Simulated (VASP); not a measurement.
# InAs in VASP: a series of runs

The runs below take InAs through single point, with PBE+D3(BJ).

All numbers are computed with VASP 6.6.1; they aren't measurements. Logs are shortened: lines on timing, memory, paths and dates and some standing lists are left out, and cuts for length are marked.

## (1) The cell of the first run

The cell holds a slab with vacuum, 4 atoms: a = 4.335 Å, b = 4.335 Å, c = 18.839 Å, α = 90.00°, β = 90.00°, γ = 120.00°.

## (2) Single point, PBE+D3(BJ)

INCAR reads:

```
SYSTEM = InAs
PREC = Accurate
ENCUT = 400
EDIFF = 1E-6
ISMEAR = 0
SIGMA = 0.05
LREAL = .FALSE.
LASPH = .TRUE.
NELM = 120
ALGO = Normal
ISIF = 2
LWAVE = .FALSE.
LCHARG = .FALSE.
LDIPOL = .TRUE.
IDIPOL = 3
DIPOL = 0.5 0.5 0.373
GGA = PE
IVDW = 12
NBANDS = 26
GGA_COMPAT = .FALSE.
NELMDL = -8
```

KPOINTS reads:

```
Automatic mesh
0
G
  6 6 1
  0 0 0
```

POSCAR reads:

```
InAs
1.0
    4.3353559979      0.0000000000      0.0000000000
   -2.1676779990      3.7545284287      0.0000000000
    0.0000000000      0.0000000000     18.8390615430
In As
2 2
Direct
    0.3333333333      0.6666666667      0.2744048986
    0.6666666667      0.3333333333      0.5068756488
    0.6666666667      0.3333333333      0.2388654015
    1.0000000000      0.0000000000      0.4713361518
```

Potentials or basis: VASP PAW PBE potentials, release 64 (In_d, As).

On the command line:

```console
$ cat potpaw_PBE.64/In_d/POTCAR potpaw_PBE.64/As/POTCAR > POTCAR
$ mpirun -np 1 vasp_std > vasp.out
```

OUTCAR:

```text
SYSTEM = InAs
   PREC = Accurate
   ENCUT = 400
   EDIFF = 1E-6
   ISMEAR = 0
   LREAL = .FALSE.
   LASPH = .TRUE.
   NELM = 120
   ISIF = 2
   GGA = PE
   IVDW = 12
   NELMDL = -8
 IVDW          = 12

 ion  position               nearest neighbor table
   1  0.333  0.667  0.274-   3 2.59   3 2.59   3 2.59
   2  0.667  0.333  0.507-   4 2.59   4 2.59   4 2.59
   3  0.667  0.333  0.239-   1 2.59   1 2.59   1 2.59
   4  0.000  0.000  0.471-   2 2.59   2 2.59   2 2.59

  LATTYP: Found a hexagonal cell.
 ALAT       =     4.3353559979
 C/A-ratio  =     4.3454474216

  Lattice vectors:

 A1 = (   4.3353559979,   0.0000000000,   0.0000000000)
 A2 = (  -2.1676779990,   3.7545284287,   0.0000000000)
 A3 = (   0.0000000000,   0.0000000000,  18.8390615430)

Analysis of symmetry for initial positions (statically):
=====================================================================
 Subroutine PRICEL returns:
 Original cell was already a primitive cell.

 Routine SETGRP: Setting up the symmetry group for a
 hexagonal supercell.

 Subroutine GETGRP returns: Found  6 space group operations
 (whereof  6 operations were pure point group operations)
 out of a pool of 24 trial point group operations.

The static configuration has the point symmetry C_3v.

Analysis of symmetry for dynamics (positions and initial velocities):
=====================================================================
 Subroutine PRICEL returns:
 Original cell was already a primitive cell.

 Routine SETGRP: Setting up the symmetry group for a
 hexagonal supercell.

 Subroutine GETGRP returns: Found  6 space group operations
 (whereof  6 operations were pure point group operations)
 out of a pool of 24 trial point group operations.

The dynamic configuration has the point symmetry C_3v.

 Subroutine INISYM returns: Found  6 space group operations
 (whereof  6 operations are pure point group operations),
 and found     1 'primitive' translations

----------------------------------------------------------------------------------------

                                     Primitive cell

  volume of cell :     306.6475

  direct lattice vectors                    reciprocal lattice vectors
     4.335355998  0.000000000  0.000000000     0.230661565  0.133172517  0.000000000
    -2.167677999  3.754528429  0.000000000     0.000000000  0.266345033  0.000000000
     0.000000000  0.000000000 18.839061543     0.000000000  0.000000000  0.053081200

  length of vectors
     4.335355998  4.335355998 18.839061543     0.266345033  0.266345033  0.053081200

  position of ions in fractional coordinates (direct lattice)
     0.333333333  0.666666667  0.274404899
     0.666666667  0.333333333  0.506875649
     0.666666667  0.333333333  0.238865402
     0.000000000  0.000000000  0.471336152

  ion indices of the primitive-cell ions
   primitive index   ion index
                 1           1
                 2           2
                 3           3
                 4           4

----------------------------------------------------------------------------------------

 KPOINTS: Automatic mesh

Automatic generation of k-mesh.
 Grid dimensions read from file:
 generate k-points for:    6    6    1

 Generating k-lattice:

  Cartesian coordinates                     Fractional coordinates (reciprocal lattice)
     0.038443594  0.022195419  0.000000000     0.166666667 -0.000000000  0.000000000
     0.000000000  0.044390839  0.000000000     0.000000000  0.166666667  0.000000000
     0.000000000  0.000000000  0.053081200     0.000000000  0.000000000  1.000000000

  Length of vectors
     0.044390839  0.044390839  0.053081200

  Shift w.r.t. Gamma in fractional coordinates (k-lattice)
     0.000000000  0.000000000  0.000000000

 Subroutine IBZKPT returns following result:
 ===========================================

 Found      7 irreducible k-points:

 Following reciprocal coordinates:
            Coordinates               Weight
  0.000000  0.000000  0.000000      1.000000
  0.166667  0.000000  0.000000      6.000000
  0.333333  0.000000  0.000000      6.000000
  0.500000  0.000000  0.000000      3.000000
  0.166667  0.166667  0.000000      6.000000
  0.333333  0.166667  0.000000     12.000000
  0.333333  0.333333  0.000000      2.000000
   k-points           NKPTS =      7   k-points in BZ     NKDIM =      7   number of bands    NBANDS=     26
   number of dos      NEDOS =    301   number of ions     NIONS =      4
   total plane-waves  NPLWV =  98784
   dimension x,y,z NGX =    28 NGY =   28 NGZ =  126
   dimension x,y,z NGXF=    56 NGYF=   56 NGZF=  252
   ions per type =               2   2
   NGX,Y,Z   is equivalent  to a cutoff of  10.74, 10.74, 11.12 a.u.
   NGXF,Y,Z  is equivalent  to a cutoff of  21.47, 21.47, 22.24 a.u.
 SYSTEM =  InAs
   PREC   = accura    normal or accurate (medium, high low for compatibility)
   ISTART =      0    job   : 0-new  1-cont  2-samecut
   ICHARG =      2    charge: 1-file 2-atom 10-const
   ISPIN  =      1    spin polarized calculation?
   LNONCOLLINEAR =      F non collinear calculations
   LSORBIT =      F    spin-orbit coupling
   LASPH  =      T    aspherical Exc in radial PAW
   ENCUT  =  400.0 eV  29.40 Ry    5.42 a.u.   7.07  7.07 30.72*2*pi/ulx,y,z
   NELM   =    120;   NELMIN=  2; NELMDL= -8     # of ELM steps
   EDIFF  = 0.1E-05   stopping-criterion for ELM
   LREAL  =      F    real-space projection
   EDIFFG = 0.1E-04   stopping-criterion for IOM
   NSW    =      0    number of steps for IOM
   IBRION =     -1    ionic relax: 0-MD 1-quasi-New 2-CG
   NFREE  =      0    steps in history (QN), initial steepest desc. (CG)
   ISIF   =      2    stress and relaxation
   ISYM   =      2    0-nonsym 1-usesym 2-fastsym
   POTIM  = 0.5000    time-step for ionic-motion
   TEBEG  =    0.0;   TEEND  =   0.0 temperature during run
   PSTRESS=    0.0 pullay stress
   NELECT =      36.0000    total number of electrons
   NUPDOWN=      -1.0000    fix difference up-down
   EMIN   =  10.00;   EMAX   =-10.00  energy-range for DOS
   EFERMI =   0.00;   METHOD = LEGACY
   ISMEAR =     0;   SIGMA  =   0.05  broadening in eV -4-tet -1-fermi 0-gaus
   EFERMI_NEDOS =   21; number of points for ismear=-14 and -15
   IALGO  =     38    algorithm
   IMIX   =      4    mixing-type and parameters
     AMIX     =   0.40;   BMIX     =  1.00
     AMIX_MAG =   1.60;   BMIX_MAG =  1.00
  volume/ion in A,a.u.               =      76.66       517.34
  Fermi-wavevector in a.u.,A,eV,Ry     =   0.801609  1.514821  8.742788  0.642577
  Thomas-Fermi vector in A             =   1.909128
   LORBIT       =      0    0 simple, 1 ext, 2 COOP (PROOUT), +10 PAW based schemes
   GGA     = PE    functional components
   LHFCALC =     F    Hartree Fock is set to
   AEXX    =    0.0000 exact exchange contribution
   IVDW    =    12    specifies the selected vdW correction
   LEPSILON=     F    determine dielectric tensor
   LRPA    =     F    only Hartree local field effects (RPA)
 non-spin polarized calculation
 Gauss-broadening in eV      SIGMA  =   0.05
  energy-cutoff  :      400.00
  volume of cell :      306.65
 maximum number of plane-waves:      5613
   NGX = 15   NGY = 15   NGZ = 61

 number of electron      35.9999996 magnetization

 dipolmoment           0.000000      0.000000     -0.148678 electrons x Angstroem

 Free energy of the ion-electron system (eV)
  ---------------------------------------------------
  ext. energy  EPLUGINS =         0.00000000
  ---------------------------------------------------
  free energy    TOTEN  =       -13.85152355 eV

  energy without entropy =      -13.85150164  energy(sigma->0) =      -13.85151259

 E-fermi :  -1.2872     XC(G=0):  -4.1621

 val. band max:       -1.3982888476   @ k =   0.0000   0.0000   0.0000
 cond. band min:      -1.1835404998   @ k =   0.0000   0.0000   0.0000
 fundamental gap:      0.2147483477
 Fermi energy:        -1.2872213173

 k-point     1 :       0.0000    0.0000    0.0000
  band No.  band energies     occupation
      1     -16.1996      2.00000
      2     -16.0870      2.00000
      3     -16.0870      2.00000
      4     -16.0017      2.00000
      5     -16.0017      2.00000
      6     -15.4834      2.00000
[... 18 lines left out ...]
     25       2.9842      0.00000
     26       3.6143      0.00000

 k-point     2 :       0.1667    0.0000    0.0000
  band No.  band energies     occupation
      1     -16.1958      2.00000
      2     -16.0960      2.00000
      3     -16.0822      2.00000
      4     -16.0058      2.00000
      5     -15.9931      2.00000
      6     -15.4794      2.00000
[... 18 lines left out ...]
     25       3.4815      0.00000
     26       3.6164      0.00000

 k-point     3 :       0.3333    0.0000    0.0000
  band No.  band energies     occupation
      1     -16.2004      2.00000
      2     -16.1021      2.00000
      3     -16.0762      2.00000
      4     -16.0133      2.00000
      5     -15.9721      2.00000
      6     -15.4836      2.00000
[... 18 lines left out ...]
     25       4.4355      0.00000
     26       4.9767      0.00000

 k-point     4 :       0.5000    0.0000    0.0000
  band No.  band energies     occupation
      1     -16.2084      2.00000
      2     -16.1000      2.00000
      3     -16.0746      2.00000
      4     -16.0166      2.00000
      5     -15.9601      2.00000
      6     -15.4913      2.00000
[... 18 lines left out ...]
     25       5.1451      0.00000
     26       5.1539      0.00000

 k-point     5 :       0.1667    0.1667    0.0000
  band No.  band energies     occupation
      1     -16.1950      2.00000
      2     -16.1034      2.00000
      3     -16.0781      2.00000
      4     -16.0104      2.00000
      5     -15.9797      2.00000
      6     -15.4783      2.00000
[... 18 lines left out ...]
     25       3.4220      0.00000
     26       4.4488      0.00000

 k-point     6 :       0.3333    0.1667    0.0000
  band No.  band energies     occupation
      1     -16.2002      2.00000
      2     -16.1023      2.00000
      3     -16.0774      2.00000
      4     -16.0138      2.00000
      5     -15.9667      2.00000
      6     -15.4831      2.00000
[... 18 lines left out ...]
     25       4.5600      0.00000
     26       4.8322      0.00000

 k-point     7 :       0.3333    0.3333    0.0000
  band No.  band energies     occupation
      1     -16.1959      2.00000
      2     -16.1023      2.00000
      3     -16.0799      2.00000
      4     -16.0120      2.00000
      5     -15.9690      2.00000
      6     -15.4787      2.00000
[... 18 lines left out ...]
     25       4.5928      0.00000
     26       4.7917      0.00000

------------------------ aborting loop because EDIFF is reached ----------------------------------------

 vacuum level on the upper side and lower side of the slab       (xc-potential included)        -0.807         0.794

 Edisp (eV)   -0.73855

 E8    (eV) :    -0.3528

  FORCE on cell =-STRESS in cart. coord.  units (eV):
  Direction    XX          YY          ZZ          XY          YZ          ZX
  --------------------------------------------------------------------------------------
  -------------------------------------------------------------------------------------
  Total      -0.06918    -0.06918    -0.67032     0.00000     0.00000    -0.00000
  in kB      -0.36146    -0.36146    -3.50230     0.00000     0.00000    -0.00000
  external pressure =       -1.41 kB  Pullay stress =        0.00 kB

 VOLUME and BASIS-vectors are now :
 -----------------------------------------------------------------------------
  energy-cutoff  :      400.00
  volume of cell :      306.65
      direct lattice vectors                 reciprocal lattice vectors
     4.335355998  0.000000000  0.000000000     0.230661565  0.133172517  0.000000000
    -2.167677999  3.754528429  0.000000000     0.000000000  0.266345033  0.000000000
     0.000000000  0.000000000 18.839061543     0.000000000  0.000000000  0.053081200

 POSITION                                       TOTAL-FORCE (eV/Angst)
 -----------------------------------------------------------------------------------
     -0.00000      2.50302      5.16953         0.000000     -0.000000      0.135866
      2.16768      1.25151      9.54906         0.000000     -0.000000     -0.030684
      2.16768      1.25151      4.50000         0.000000      0.000000      0.021545
      0.00000      0.00000      8.87953        -0.000000      0.000000     -0.126727
 -----------------------------------------------------------------------------------
    total drift:                                0.000002     -0.000001      0.000252

  FREE ENERGIE OF THE ION-ELECTRON SYSTEM (eV)
  ---------------------------------------------------
  free  energy   TOTEN  =       -14.5900707507 eV

  energy  without entropy=      -14.5900488417  energy(sigma->0) =      -14.59005980

 vacuum level on the upper side and lower side of the slab         2.407         4.059
```

Wall time 54 s (1 thread of Intel Xeon Platinum 8488C (Sapphire Rapids), shared host); peak memory 0.31 GiB.

Results:

- Free energy: -14.5901 eV
- Largest force: 0.136 eV/Å
- Band gap on the k mesh: 0.21 eV, direct
- Dispersion energy per atom: -0.185 eV

Forces on the atoms (eV/Å):
```
In   0.000  0.000  0.136
In   0.000  0.000 -0.031
As   0.000  0.000  0.022
As   0.000  0.000 -0.127
```

Caveat: spin-orbit coupling is left out, which moves the levels of the heavy elements.

## (3) Single point, PBE+D3(BJ)

INCAR reads:

```
SYSTEM = InAs
PREC     = Accurate       ! precision mode
ENCUT    = 400            ! plane-wave cutoff, eV
EDIFF    = 1E-6           ! SCF threshold, eV
ISMEAR   = 0              ! smearing method
SIGMA    = 0.05           ! smearing width, eV
LREAL    = .False.        ! projectors in reciprocal space
LASPH    = .True.         ! aspherical terms in the spheres
NELM     = 120            ! most SCF steps
ALGO     = Normal         ! electronic algorithm
ISIF     = 2              ! what is computed and relaxed
LWAVE    = .False.        ! write WAVECAR
LCHARG   = .False.        ! write CHGCAR
LDIPOL   = .True.       
IDIPOL   = 3            
DIPOL    = 0.5 0.5 0.387
GGA      = PE             ! functional
IVDW     = 12             ! dispersion correction
NBANDS   = 26             ! bands
GGA_COMPAT= .False.      
NELMDL   = -8
```

KPOINTS reads:

```
regular mesh
0
Gamma
  6 6 1
  0 0 0
```

POSCAR reads:

```
InAs
1.0
    4.3353559979      0.0000000000      0.0000000000
   -2.1676779990      3.7545284287      0.0000000000
    0.0000000000      0.0000000000     18.8390615430
In As
2 2
Direct
    0.3333333333      0.6666666667      0.2744048986
    0.6666666667      0.3333333333      0.5350086850
    0.6666666667      0.3333333333      0.2388654015
    1.0000000000      0.0000000000      0.4994691880
```

Potentials or basis: VASP PAW PBE potentials, release 64 (In_d, As).

On the command line:

```console
$ cat potpaw_PBE.64/In_d/POTCAR potpaw_PBE.64/As/POTCAR > POTCAR
$ mpirun -np 1 vasp_std > vasp.out
```

OUTCAR:

```text
SYSTEM = InAs
   PREC = Accurate
   ENCUT = 400
   EDIFF = 1E-6
   ISMEAR = 0
   LREAL = .False.
   LASPH = .True.
   NELM = 120
   ISIF = 2
   GGA = PE
   IVDW = 12
   NELMDL = -8
 IVDW          = 12

 ion  position               nearest neighbor table
   1  0.333  0.667  0.274-   3 2.59   3 2.59   3 2.59
   2  0.667  0.333  0.535-   4 2.59   4 2.59   4 2.59
   3  0.667  0.333  0.239-   1 2.59   1 2.59   1 2.59
   4  0.000  0.000  0.499-   2 2.59   2 2.59   2 2.59

  LATTYP: Found a hexagonal cell.
 ALAT       =     4.3353559979
 C/A-ratio  =     4.3454474216

  Lattice vectors:

 A1 = (   4.3353559979,   0.0000000000,   0.0000000000)
 A2 = (  -2.1676779990,   3.7545284287,   0.0000000000)
 A3 = (   0.0000000000,   0.0000000000,  18.8390615430)

Analysis of symmetry for initial positions (statically):
=====================================================================
 Subroutine PRICEL returns:
 Original cell was already a primitive cell.

 Routine SETGRP: Setting up the symmetry group for a
 hexagonal supercell.

 Subroutine GETGRP returns: Found  6 space group operations
[... 157 lines left out ...]
 fundamental gap:      0.1146311490
 Fermi energy:        -1.3053286498

 k-point     1 :       0.0000    0.0000    0.0000
  band No.  band energies     occupation
      1     -16.2121      2.00000
      2     -16.0984      2.00000
      3     -16.0984      2.00000
      4     -16.0127      2.00000
      5     -16.0127      2.00000
      6     -15.4556      2.00000
[... 192 lines left out ...]
     25       4.4122      0.00000
     26       4.7504      0.00000

------------------------ aborting loop because EDIFF is reached ----------------------------------------

 vacuum level on the upper side and lower side of the slab       (xc-potential included)        -0.835         0.819

 Edisp (eV)   -0.68006

 E8    (eV) :    -0.3222

  FORCE on cell =-STRESS in cart. coord.  units (eV):
  Direction    XX          YY          ZZ          XY          YZ          ZX
  --------------------------------------------------------------------------------------
  -------------------------------------------------------------------------------------
  Total      -0.05654    -0.05654    -0.61569     0.00000     0.00000     0.00000
  in kB      -0.29542    -0.29542    -3.21686     0.00000     0.00000     0.00000
  external pressure =       -1.27 kB  Pullay stress =        0.00 kB

 VOLUME and BASIS-vectors are now :
 -----------------------------------------------------------------------------
  energy-cutoff  :      400.00
  volume of cell :      306.65
      direct lattice vectors                 reciprocal lattice vectors
     4.335355998  0.000000000  0.000000000     0.230661565  0.133172517  0.000000000
    -2.167677999  3.754528429  0.000000000     0.000000000  0.266345033  0.000000000
     0.000000000  0.000000000 18.839061543     0.000000000  0.000000000  0.053081200

 POSITION                                       TOTAL-FORCE (eV/Angst)
 -----------------------------------------------------------------------------------
     -0.00000      2.50302      5.16953        -0.000000      0.000000      0.115345
      2.16768      1.25151     10.07906         0.000000     -0.000000     -0.035743
      2.16768      1.25151      4.50000        -0.000000      0.000000      0.010165
      0.00000      0.00000      9.40953         0.000000      0.000000     -0.089767
 -----------------------------------------------------------------------------------
    total drift:                                0.000001     -0.000001     -0.000093

  FREE ENERGIE OF THE ION-ELECTRON SYSTEM (eV)
  ---------------------------------------------------
  free  energy   TOTEN  =       -14.5132391988 eV

  energy  without entropy=      -14.5126472775  energy(sigma->0) =      -14.51294324

 vacuum level on the upper side and lower side of the slab         2.360         4.085
```

stdout:

```text
POSCAR found type information on POSCAR InAs
 POSCAR found :  2 types and       4 ions
 scaLAPACK will be used
 LDA part: xc-table for (Slater+PW92), standard interpolation
 POSCAR, INCAR and KPOINTS ok, starting setup
 FFT: planning ... GRIDC
 FFT: planning ... GRID_SOFT
 FFT: planning ... GRID
 WAVECAR not read
 entering main loop
```

It took 54 s on 1 thread of Intel Xeon Platinum 8488C (Sapphire Rapids), shared host; peak memory 0.31 GiB.

Results:

| Item | Value |
| --- | --- |
| Free energy | -14.5132 eV |
| Largest force | 0.115 eV/Å |
| Band gap on the k mesh | 0.11 eV, direct |
| Dispersion energy per atom | -0.170 eV |

Forces on the atoms (eV/Å):
```
In   0.000  0.000  0.115
In   0.000  0.000 -0.036
As   0.000  0.000  0.010
As   0.000  0.000 -0.090
```

Levels at points of the mesh, in eV from the valence-band top:
| k point | band 16 | band 17 | band 18 | band 19 | band 20 | band 21 |
| --- | --- | --- | --- | --- | --- | --- |
| (0.00, 0.00, 0.00) | -0.76 | 0.00 | 0.00 | 0.11 | 0.85 | 2.41 |
| (0.50, 0.00, 0.00) | -1.26 | -1.23 | -0.47 | 0.85 | 1.77 | 1.98 |

Caveat: spin-orbit coupling is left out, which moves the levels of the heavy elements.
